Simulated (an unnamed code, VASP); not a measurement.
## One calculation of Be3CdO4, two programs

```
Be Cd O
1.0
     4.52263   -1.35082    0.01916
     4.52263    1.35082    0.01916
    -0.79292    0.00000    5.62195
Be Cd O
3 1 4
Direct
  0.50000 0.50000 0.50000
  0.78897 0.78897 0.33471
  0.21103 0.21103 0.66529
  0.00000 0.00000 0.00000
  0.36417 0.36417 0.22225
  0.63583 0.63583 0.77775
  0.12406 0.12406 0.39467
  0.87594 0.87594 0.60533
```

Change from the starting cell: species swapped into the Ca3MnO4 type (C2/m, No. 12).

Alike in both runs: functional PBE; k mesh 4 × 4 × 3; occupations gaussian, width 0.15 eV; no spin polarisation.

The unnamed code relaxed the structure, and its values are those at the end. VASP's run is a single point on that final structure, the one shown.

|  | VASP | unnamed code |
| --- | --- | --- |
| version | VASP 6.6.1 | unnamed code |
| potentials or method | VASP PAW PBE potentials, release 64 (Be, Cd_sv_GW, O) | scalar-relativistic, plane waves, PAW |
| plane-wave cutoff (eV) | 700 | 420 |
| valence electrons in the cell | 50 | 50 |

The unnamed code gave:

* gap on the k mesh at the Fermi level (eV): 2.62
* least direct gap on the mesh (eV): 2.75
* pressure (GPa): -0.2
* rms of the force components (eV/Å): 0.018

Problem. Which values does VASP return?

Solution. gap on the k mesh at the Fermi level (eV): 2.63; least direct gap on the mesh (eV): 2.75; pressure (GPa): -0.3; rms of the force components (eV/Å): 0.024.

The k mesh is coarse, so the values compare programs but aren't converged.

How long it took:

|  | unnamed code | VASP |
| --- | --- | --- |
| wall time | 17 s | not given |
| run on | 1 thread | 1 core |
| processor | Intel Xeon 6975P-C (Granite Rapids) | Intel Xeon Platinum 8259CL (Skylake/Cascade Lake) |
| launch command | `dft run input.yaml --threads 1 --pin off --max-ram 2560MiB --backend cpu --events-out ev --progress --plain --runs-dir out` | `mpirun -np 1 vasp_std > vasp.out` |

Each run was timed once on a shared host, so it is rough. The unnamed code's time covers its whole relaxation, of 12 steps. The unnamed code was a development build. These times show the scale of the cost.
